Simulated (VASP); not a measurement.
**Si2Ge3: single point with PBE**

Crystal: Si2Ge3.

```
CELL_PARAMETERS angstrom
4.01093 0.00000 0.00000
0.00000 4.01093 0.00000
0.00000 0.00000 6.44339
ATOMIC_POSITIONS crystal
Si 0.00000 0.00000 0.77615
Si 0.00000 0.00000 0.22385
Ge 0.50000 0.50000 0.19773
Ge 0.50000 0.50000 0.80227
Ge 0.00000 0.00000 0.00000
```

The cell was generated, and may not be a known phase.

| Property | Result |
| --- | --- |
| Program | VASP 6.6.1 |
| Task | single point |
| Functional | PBE |
| Potentials or basis | VASP PAW PBE potentials, release 64 (Si, Ge_d) |
| Cutoff | 520 eV |
| k mesh | 4 × 4 × 4 |
| Occupations | gaussian, width 0.1 eV |
| Spin | no spin polarisation |

```json
{
  "Pressure": "94.2 GPa",
  "Largest force": "65.080 eV/Å",
  "Band gap on the k mesh": "zero (bands 25 and 26 overlap by 1.40 eV)"
}
```

Forces on the atoms (eV/Å):
```
Si    0.000   0.000 -65.080
Si    0.000   0.000  65.080
Ge    0.000   0.000   1.680
Ge    0.000   0.000  -1.680
Ge    0.000   0.000   0.000
```

Stress tensor (GPa, compression positive):
```
 -4.24   0.00   0.00
  0.00  -4.24   0.00
  0.00   0.00 291.08
```

Levels at points of the mesh, in eV from the Fermi level:
| k point | band 23 | band 24 | band 25 | band 26 | band 27 | band 28 |
| --- | --- | --- | --- | --- | --- | --- |
| (0.00, 0.00, 0.00) | -1.19 | -1.19 | 0.59 | 0.82 | 1.72 | 2.43 |
| (0.50, 0.00, 0.00) | -2.26 | -0.73 | -0.23 | 0.19 | 0.56 | 1.56 |
| (0.50, 0.50, 0.00) | -3.47 | -3.37 | -1.43 | 0.93 | 0.93 | 1.26 |
| (0.00, 0.00, 0.50) | -1.86 | -1.45 | -1.45 | 1.87 | 2.06 | 2.80 |
| (0.50, 0.00, 0.50) | -1.66 | -1.14 | -0.62 | 0.31 | 0.31 | 1.30 |
| (0.50, 0.50, 0.50) | -3.82 | -1.74 | -0.98 | -0.12 | 2.23 | 2.23 |

It took 2.4 min on 1 thread of AMD EPYC 7571, with other jobs on the host, peak memory 0.18 GiB.

Caveat: the k points lie up to 0.39 Å⁻¹ apart, too coarse for converged energies and pressures of a metal; atoms lie so close that the PAW spheres overlap strongly, which falsifies energies and pressures; forces of over 1 eV/Å act on the atoms, so gaps and moduli don't describe the material at rest.
